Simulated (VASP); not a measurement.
Crystal: V3Br.

```
V Br
1.0
    -1.97316    1.97316    4.40758
     1.97316   -1.97316    4.40758
     1.97316    1.97316   -4.40758
V Br
3 1
Direct
  0.50000 0.50000 0.00000
  0.25000 0.75000 0.50000
  0.75000 0.25000 0.50000
  0.00000 0.00000 0.00000
```

| Item | Value |
| --- | --- |
| Program | VASP 6.6.1 |
| Task | relaxation of cell and atoms |
| Functional | PBE |
| Potentials or basis | VASP PAW PBE potentials, release 64 (V_sv, Br) |
| Cutoff | 600 eV |
| k mesh | 6 × 6 × 6 |
| Occupations | gaussian, width 0.1 eV |
| Spin | no spin polarisation |

At the start: pressure -15.0 GPa; volume 17.16 Å³/atom.

Where does the relaxation end?

Over 12 steps the energy falls by 185.1 meV/atom and the volume is 14.39 Å³/atom (-16.2 %); space group I4/mmm (No. 139, to 0.1 Å) before and after.

Step by step:
| step | energy change (eV) | largest force (eV/Å) | pressure (GPa) | volume (Å³) |
| --- | --- | --- | --- | --- |
| 1 | 0.0000 | 0.0000 | -15.01 | 68.64 |
| 2 | -0.5477 | 0.0000 | 8.94 | 53.87 |
| 3 | -0.6338 | 0.0000 | 0.38 | 57.24 |
| 4 | -0.6700 | 0.0000 | 0.49 | 57.11 |
| 5 | -0.7288 | 0.0000 | 1.99 | 56.57 |
| 6 | -0.3003 | 0.0000 | 12.14 | 54.89 |
| 7 | -0.7311 | 0.0000 | 2.27 | 56.49 |
| 8 | -0.7313 | 0.0000 | 2.61 | 56.40 |
| 9 | -0.7155 | 0.0000 | -3.33 | 59.29 |
| 10 | -0.7397 | 0.0000 | 0.24 | 57.47 |
| 11 | -0.7397 | 0.0000 | 0.30 | 57.44 |
| 12 | -0.7404 | 0.0000 | -0.06 | 57.55 |

Final structure:
```
CELL_PARAMETERS angstrom
-1.77676 1.77676 4.55755
1.77676 -1.77676 4.55755
1.77676 1.77676 -4.55755
ATOMIC_POSITIONS crystal
V 0.50000 0.50000 0.00000
V 0.25000 0.75000 0.50000
V 0.75000 0.25000 0.50000
Br 0.00000 0.00000 0.00000
```

Caveat: the volume moved by over 15 % at a fixed basis, so the end points are rough; the run has no spin polarisation.

Cost: the PBE cell relaxation behind this (4 atoms in its input) took 22 min (wall time) on one MPI rank of Intel Xeon Platinum 8259CL (Skylake/Cascade Lake). The command was `mpirun -np 1 vasp_std > vasp.out`. The host was shared, so the time is rough.
